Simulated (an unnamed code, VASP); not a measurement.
**Two plane-wave programs on CsH**

```
Cs H
1.0
     0.00000    3.14143    3.19773
     3.14143    0.00000    3.19773
     3.14143    3.14143    0.00000
Cs H
1 1
Direct
  0.00000 0.00000 0.00000
  0.50000 0.50000 0.50000
```

Change from the starting cell: epitaxial_xy strain -1.5%.

Alike in both runs: task single point; functional r2SCAN; k mesh 8 × 8 × 8; no spin polarisation.

|  | VASP | unnamed code |
| --- | --- | --- |
| version | VASP 6.6.1 | unnamed code |
| potentials or method | VASP PAW PBE potentials, release 64 (Cs_sv, H) | plane waves, PAW |
| plane-wave cutoff (eV) | 520 | 500 |
| occupations | gaussian, width 0.01 eV | fixed |
| valence electrons in the cell | 10 | 10 |

VASP gave:

```
gap on the k mesh at the Fermi level (eV)                     : 2.63
pressure (GPa)                                                : 0.3
traceless stress, the component that is largest in VASP (GPa) : -0.30
```

Problem. What did the unnamed code give for the same quantities?

Solution. gap on the k mesh at the Fermi level (eV): 2.65; pressure (GPa): 0.3; traceless stress, the component that is largest in VASP (GPa): -0.29.

VASP's potentials were made for PBE, not for r2SCAN.

Spin-orbit coupling is off throughout.

How long it took:

|  | VASP | unnamed code |
| --- | --- | --- |
| wall time | not given | 7.2 s |
| run on | 1 core | 2 threads |
| processor | Intel Xeon 6975P-C (Granite Rapids) | Arm Neoverse N1 |
| launch command | `mpirun -np 1 vasp_std > vasp.out` | `dft run input.yaml --threads 2 --pin off --max-ram 2211MiB --backend cpu --events-out ev --progress --plain --runs-dir out` |

Each time is that of a single run on a host shared with other jobs, which can slow it. A run may also have computed things that aren't shown. The unnamed code was a development build. These times show the scale of the cost.
